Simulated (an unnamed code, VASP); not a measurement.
**Ti2Co in VASP and in the unnamed code**

INCAR

```
PREC = Accurate ; ENCUT = 550
EDIFF = 1E-6 ; ISMEAR = 0
SIGMA = 0.1 ; LREAL = F
LASPH = T ; NELM = 300
ALGO = All ; ISIF = 2
LWAVE = F ; LCHARG = F
GGA = PS ; NBANDS = 42
GGA_COMPAT = F ; ISEARCH = 1
KPAR = 4
```

KPOINTS

```
regular mesh
0
Gamma
  10 10 10
```

File POSCAR:

```
Ti2Co
1.0
    0.0000000000      3.5558688747      3.5558688747
    3.5558688747      0.0000000000      3.5558688747
    3.5558688747      3.5558688747      0.0000000000
Ti Co
4 2
Direct
    0.1250000000      0.1250000000      0.1250000000
    0.6250000000      0.1250000000      0.1250000000
    0.1250000000      0.1250000000      0.6250000000
    0.1250000000      0.6250000000      0.1250000000
    0.5000000000      0.5000000000      0.5000000000
    0.7500000000      0.7500000000      0.7500000000
```

Input for the unnamed code:

```yaml
crystal:
  lattice:
    - [0.0, 3.5558688747, 3.5558688747]
    - [3.5558688747, 0.0, 3.5558688747]
    - [3.5558688747, 3.5558688747, 0.0]
  atoms:
    - { symbol: Ti, position: [0.125, 0.125, 0.125] }
    - { symbol: Ti, position: [0.625, 0.125, 0.125] }
    - { symbol: Ti, position: [0.125, 0.125, 0.625] }
    - { symbol: Ti, position: [0.125, 0.625, 0.125] }
    - { symbol: Co, position: [0.5, 0.5, 0.5] }
    - { symbol: Co, position: [0.75, 0.75, 0.75] }
basis:
  ecutwfc: 420
kpoints:
  mp_grid: { grid: [10, 10, 10] }
hamiltonian:
  xc: pbesol
scf:
  occupations: { method: gaussian, width: 0.1 }
  lower_state_search: "off"
output:
  forces: true
  stress: true
  eigenvalues: true
```

Alike in both runs: task single point; functional PBEsol; k mesh 10 × 10 × 10; occupations gaussian, width 0.1 eV; no spin polarisation.

```csv
,VASP,unnamed code
version,VASP 6.6.1,unnamed code
potentials or method,"VASP PAW PBE potentials, release 64 (Ti_sv, Co)","scalar-relativistic, plane waves, PAW"
plane-wave cutoff (eV),550,420
valence electrons in the cell,66,82
```

|  | VASP | unnamed code | unnamed code less VASP |
| --- | --- | --- | --- |
| gap on the k mesh at the Fermi level (eV) | none | none | - |
| pressure (GPa) | -7.5 | -7.6 | -0.03 |

VASP's potentials were made for PBE, not for PBEsol. A gap of «none» marks a metal or a gap that the smearing closes. VASP's potentials hold 66 valence electrons a cell and the unnamed code's 82, so a difference there can come from the potentials and not from the codes.

Time and hardware:

|  | VASP | unnamed code |
| --- | --- | --- |
| wall time | not given | 14 s |
| run on | 4 cores (one MPI rank each) | 1 thread |
| processor | Intel Xeon Platinum 8259CL (Skylake/Cascade Lake) | Arm Neoverse V1 |
| launch command | `mpirun -np 4 vasp_std > vasp.out` | `dft run input.yaml --threads 1 --pin off --max-ram 2560MiB --backend cpu --events-out ev --progress --plain --runs-dir out` |

Each time is that of a single run on a host shared with other jobs, which can slow it. A time includes anything else that the run computed. The unnamed code was a development build.
